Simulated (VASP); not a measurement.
Sb2TeH2: single point with PBE

Crystal: Sb2TeH2.

```
Sb H Te
1.0
     2.37644    4.10782   -0.00181
    -2.38581    4.11323   -0.00488
     0.00329   -0.00413    5.10008
Sb H Te
2 2 1
Direct
  0.32826 0.33009 0.47868
  0.64371 0.67579 0.53479
  0.28382 0.31556 0.14211
  0.65145 0.66420 0.86360
  0.01458 0.01226 0.00426
```

```yaml
Program: VASP 6.6.1
Task: single point
Functional: PBE
Potentials_or_basis: VASP PAW PBE potentials, release 64 (Sb, H, Te)
Cutoff: 400 eV
k_mesh: 4 × 4 × 3
Occupations: gaussian, width 0.1 eV
Spin: no spin polarisation
Dipole_correction: no
Further_INCAR_settings: ALGO = Normal; EDIFF = 1e-06; NBANDS = 17
```

The pressure is 9.2 GPa, the largest force is 0.878 eV/Å and the band gap on the k mesh is zero (bands 9 and 10 overlap by 0.89 eV).

Forces in eV/Å, atoms in the order of the input:
```
Sb  -0.601 -0.053 -0.040
Sb   0.625  0.392 -0.477
H    0.054 -0.013 -0.311
H    0.046  0.079  0.840
Te  -0.124 -0.405 -0.013
```

Stress tensor (GPa, compression positive):
```
11.51 -1.63  0.55
-1.63 12.90 -0.02
 0.55 -0.02  3.10
```

Levels at points of the mesh, in eV from the Fermi level:
```tsv
k point	band 7	band 8	band 9	band 10	band 11	band 12
(0.00, 0.00, 0.00)	-3.15	-1.74	-1.57	0.19	2.13	2.51
(0.50, 0.00, 0.00)	-2.03	-1.31	-0.61	-0.44	1.54	3.44
(0.00, 0.50, 0.00)	-2.11	-1.09	-0.49	-0.40	1.77	3.51
(0.50, 0.50, 0.00)	-2.11	-1.13	-0.56	-0.36	1.89	3.68
```

Run time: 49 s on 1 thread of Intel Xeon 8481C, on a shared host, peak memory 0.2 GiB.

Caveat: the k points lie up to 0.41 Å⁻¹ apart, too coarse for converged energies and pressures of a metal; spin-orbit coupling is left out, which moves the levels of the heavy elements.
